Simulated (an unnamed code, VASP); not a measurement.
## Sr4Ir: VASP beside the unnamed code

```xyz
5
Lattice="6.4044 0.0000 0.0000 0.0000 6.4044 0.0000 0.0000 0.0000 6.4044" Properties=species:S:1:pos:R:3 pbc="T T T"
Sr    0.0000    3.2022    3.2022
Sr    3.2022    0.0000    3.2022
Sr    3.2022    3.2022    0.0000
Sr    0.0000    0.0000    0.0000
Ir    3.2022    3.2022    3.2022
```

Alike in both runs: task single point; functional PBE; k mesh 4 × 4 × 4; occupations gaussian, width 0.1 eV; no spin polarisation.

```csv
,VASP,unnamed code
version,VASP 6.6.1,unnamed code
potentials or method,"VASP PAW PBE potentials, release 64 (Sr_sv, Ir)","scalar-relativistic, plane waves, PAW"
plane-wave cutoff (eV),520,420
valence electrons in the cell,49,57
```

```csv
,VASP,unnamed code,unnamed code less VASP
gap on the k mesh at the Fermi level (eV),none,none,-
pressure (GPa),-3.2,-3.3,-0.03
```

A gap of «none» marks a metal or a gap that the smearing closes. The functional is the same, so the differences come from potentials, cutoffs and numerics. VASP's potentials hold 49 valence electrons a cell and the unnamed code's 57, so a difference there can come from the potentials and not from the codes.

Neither program's run includes spin-orbit coupling.

Cost of the runs:

|  | VASP | unnamed code |
| --- | --- | --- |
| wall time | not given | 5.2 s |
| run on | 1 core | 1 thread |
| processor | virtual AMD Turin | Arm Neoverse V2 |
| launch command | `mpirun -np 1 vasp_std > vasp.out` | `dft run input.yaml --threads 1 --pin off --max-ram 2048MiB --backend cpu --events-out ev --progress --plain --runs-dir out` |

Each time is that of a single run on a host shared with other jobs, which can slow it. A time includes anything else that the run computed. The unnamed code was a development build. These times show the scale of the cost.
